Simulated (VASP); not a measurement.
## BeS: single point with PBEsol

The system is BeS.

```
Be S
1.0
     0.00000    2.39468    2.39468
     2.39468    0.00000    2.39468
     2.39468    2.39468    0.00000
Be S
1 1
Direct
  0.00000 0.00000 0.00000
  0.25000 0.25000 0.25000
```

This cell differs from its parent crystal: strained cell.

```json
{
  "Program": "VASP 6.6.1",
  "Task": "single point",
  "Functional": "PBEsol",
  "Potentials or basis": "VASP PAW PBE potentials, release 64 (Be, S)",
  "Cutoff": "600 eV",
  "k mesh": "8 × 8 × 8",
  "Occupations": "gaussian, width 0.02 eV",
  "Spin": "no spin polarisation"
}
```

- Pressure: 3.3 GPa
- Band gap on the k mesh: 2.84 eV (least direct gap 5.59 eV)

Levels at points of the mesh, in eV from the valence-band top:
```tsv
k point	band 2	band 3	band 4	band 5	band 6	band 7
(0.00, 0.00, 0.00)	0.00	0.00	0.00	5.59	5.59	5.59
(0.50, 0.00, 0.00)	-6.11	-1.10	-1.10	5.51	6.47	6.47
(0.50, 0.50, 0.00)	-5.27	-2.81	-2.81	2.84	4.78	13.06
```

Wall time 24 s on 1 thread of Intel Xeon 8259CL (shared host), peak memory 0.15 GiB.

Caveat: the cell differs from its parent crystal (strained cell); the cell stands under pressure; the PAW data sets were made with another functional, which shifts forces and pressure a little. A k mesh can miss the band edges.
